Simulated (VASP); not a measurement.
# CrTeSe: relaxation of cell and atoms with LDA

System: CrTeSe, a slab with vacuum.

```xyz
3
Lattice="3.3512 0.0000 0.0000 -1.6756 2.9022 0.0000 0.0000 0.0000 30.7528" Properties=species:S:1:pos:R:3 pbc="T T T"
Cr    0.0000    1.9348    9.0888
Se    1.6756    0.9674   10.5943
Te    1.6756    0.9674    7.3169
```

* Program: VASP 6.6.1
* Task: relaxation of cell and atoms
* Functional: LDA
* Potentials or basis: VASP PAW LDA potentials, release 64 (Cr_pv, Se, Te)
* Cutoff: 600 eV
* k mesh: 12 × 12 × 1
* Occupations: fermi-dirac, width 0.02 eV
* Spin: no spin polarisation
* Dipole correction: yes
* Further INCAR settings: ALGO = Normal; EDIFF = 1e-06; IBRION = 2; EDIFFG = -0.005; NSW = 80; ISIF = 3

- Relaxed cell: a = 3.261 Å, b = 3.261 Å, c = 30.510 Å, α = 90.00°, β = 90.00°, γ = 120.00°
- Space group after relaxing (to 0.1 Å): P3m1 (No. 156)
- Energy gained by relaxing: 27.9 meV/atom
- Ionic steps: 24
- Largest force after relaxing: 0.003 eV/Å
- Band gap on the k mesh: 0.75 eV

Forces in eV/Å, atoms in the order of the input:
```
Cr   0.000  0.000 -0.003
Se   0.000  0.000  0.003
Te   0.000  0.000  0.000
```

The path:
| step | energy change (eV) | largest force (eV/Å) | pressure (GPa) | volume (Å³) |
| --- | --- | --- | --- | --- |
| 1 | 0.0000 | 0.6298 | -1.29 | 299.10 |
| 2 | 0.0401 | 1.4209 | 1.93 | 265.77 |
| 3 | -0.0771 | 0.1991 | -0.05 | 283.37 |
| 4 | -0.0771 | 0.2182 | -0.02 | 283.06 |
| 5 | -0.0837 | 0.0429 | 0.01 | 281.07 |
| 6 | -0.0838 | 0.0441 | 0.01 | 280.92 |
| 7 | -0.0838 | 0.0464 | 0.02 | 280.88 |
| 8 | -0.0838 | 0.0223 | -0.02 | 281.21 |
| 9 | -0.0838 | 0.0084 | -0.01 | 281.07 |
| 10 | -0.0838 | 0.0111 | -0.01 | 281.06 |
| 11 | -0.0838 | 0.0094 | -0.03 | 281.06 |
| 12 | -0.0838 | 0.0283 | 0.04 | 280.56 |
| 13 | -0.0838 | 0.0070 | 0.01 | 280.94 |
| 14 | -0.0838 | 0.0078 | 0.02 | 280.98 |
| 15 | -0.0838 | 0.0090 | 0.02 | 281.02 |
| 16 | -0.0838 | 0.0096 | 0.01 | 281.04 |
| 17 | -0.0838 | 0.0104 | -0.03 | 281.05 |
| 18 | -0.0838 | 0.0094 | 0.01 | 281.04 |
| 19 | -0.0838 | 0.0099 | -0.01 | 281.04 |
| 20 | -0.0838 | 0.0094 | 0.00 | 281.04 |
| 21 | -0.0838 | 0.0020 | 0.02 | 281.06 |
| 22 | -0.0838 | 0.0069 | -0.03 | 281.06 |
| 23 | -0.0838 | 0.0042 | -0.02 | 281.06 |
| 24 | -0.0838 | 0.0034 | 0.00 | 281.06 |

Final structure:
```xyz
3
Lattice="3.2615 0.0000 0.0000 -1.6307 2.8245 0.0000 0.0000 0.0000 30.5096" Properties=species:S:1:pos:R:3 pbc="T T T"
Cr    0.0000    1.8830    9.0164
Se    1.6307    0.9415   10.5051
Te    1.6307    0.9415    7.2649
```

Levels at points of the mesh, in eV from the valence-band top:
| k point | band 10 | band 11 | band 12 | band 13 | band 14 | band 15 |
| --- | --- | --- | --- | --- | --- | --- |
| (0.00, 0.00, 0.00) | -0.59 | -0.59 | -0.05 | 2.99 | 2.99 | 4.06 |
| (0.50, 0.00, 0.00) | -1.48 | -0.62 | -0.34 | 1.03 | 1.18 | 2.85 |

Run time: 49 min on 1 thread of Oxide Virtual Turin-like Processor (shared host), peak memory 0.44 GiB.

Caveat: the relaxation moved the vacuum too, so the length across it says nothing of the material; spin-orbit coupling is left out, which moves the levels of the heavy elements. Spin polarisation is off, so any magnetic state and its effect on volume and gap are missing.
